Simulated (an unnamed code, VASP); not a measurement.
# One calculation of Mo, two programs

```
CELL_PARAMETERS angstrom
-1.57100 1.54743 1.57100
1.57100 -1.54743 1.57100
1.57100 1.54743 -1.57100
ATOMIC_POSITIONS crystal
Mo 0.00000 0.00000 0.00000
```

Change from the starting cell: strain -0.0150 x Voigt [0, 1, 0, 0, 0, 0], atoms carried along.

Alike in both runs: task single point; functional r2SCAN; k mesh 22 × 22 × 22; occupations gaussian, width 0.15 eV; no spin polarisation.

|  | VASP | unnamed code |
| --- | --- | --- |
| version | VASP 6.6.1 | unnamed code |
| potentials or method | VASP PAW PBE potentials, release 64 (Mo_sv) | scalar-relativistic, plane waves, PAW |
| plane-wave cutoff (eV) | 520 | 500 |
| valence electrons in the cell | 14 | 14 |

```csv
,VASP,unnamed code,unnamed code less VASP
gap on the k mesh at the Fermi level (eV),none,none,-
pressure (GPa),8.0,6.7,-1.26
"traceless stress, the component that is largest in VASP (GPa)",3.49,3.49,+0.002
```

VASP's potentials were made for PBE, not for r2SCAN. A gap of «none» marks a metal or a gap that the smearing closes. The functional is the same, so the differences come from potentials, cutoffs and numerics.

Run times:

|  | VASP | unnamed code |
| --- | --- | --- |
| wall time | not given | 13 s |
| run on | 1 core | 1 thread |
| processor | Intel Xeon Platinum 8375C (Ice Lake) | Intel Xeon Platinum 8488C (Sapphire Rapids) |
| launch command | `mpirun -np 1 vasp_std > vasp.out` | `dft run input.yaml --threads 1 --pin off --max-ram 2560MiB --backend cpu --events-out ev --progress --plain --runs-dir out` |

Each time is that of a single run on a shared host, so it is rough. A time includes anything else that the run computed. The unnamed code was a development build. These times show the scale of the cost.
